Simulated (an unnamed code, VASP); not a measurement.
One calculation of BN, two programs

```
CELL_PARAMETERS angstrom
2.39703 0.00000 0.00000
-1.19851 2.15498 0.00000
0.00000 0.00000 6.25690
ATOMIC_POSITIONS crystal
B 0.32816 0.65632 0.25000
B 0.67184 0.34368 0.75000
N 0.34160 0.68320 0.75000
N 0.65840 0.31680 0.25000
```

Change from the starting cell: normal strain along x -0.0367, normal strain along z -0.0367.

Alike in both runs: functional LDA; k mesh 12 × 12 × 4; occupations gaussian, width 0.05 eV; no spin polarisation.

The unnamed code relaxed the structure, and its values are those at the end. VASP's run is a single point on that final structure, the one shown.

|  | VASP | unnamed code |
| --- | --- | --- |
| version | VASP 6.6.1 | unnamed code |
| potentials or method | VASP PAW LDA potentials, release 64 (B, N), cutoff 520 eV | scalar-relativistic, plane waves, PAW |
| valence electrons in the cell | 16 | 16 |

```csv
,VASP,unnamed code,unnamed code less VASP
gap on the k mesh at the Fermi level (eV),3.87,3.88,+0.014
least direct gap on the mesh (eV),4.41,4.43,+0.014
pressure (GPa),17.2,16.6,-0.66
```

LDA's correlation is that of Perdew and Zunger in VASP and of Perdew and Wang (1992) in the unnamed code. The unnamed code's warnings: stress scf threshold loose.

Time and hardware:

- unnamed code: 8.2 s of wall time on 1 thread of an Intel Xeon 6975P-C (Granite Rapids), started by `dft run input.yaml --threads 1 --pin off --max-ram 2048MiB --backend cpu --events-out ev --progress --plain --runs-dir out`.

Each time is that of a single run on a host shared with other jobs, which can slow it. The unnamed code's time covers its whole relaxation, of 4 steps. The unnamed code was a development build. These times show the scale of the cost.
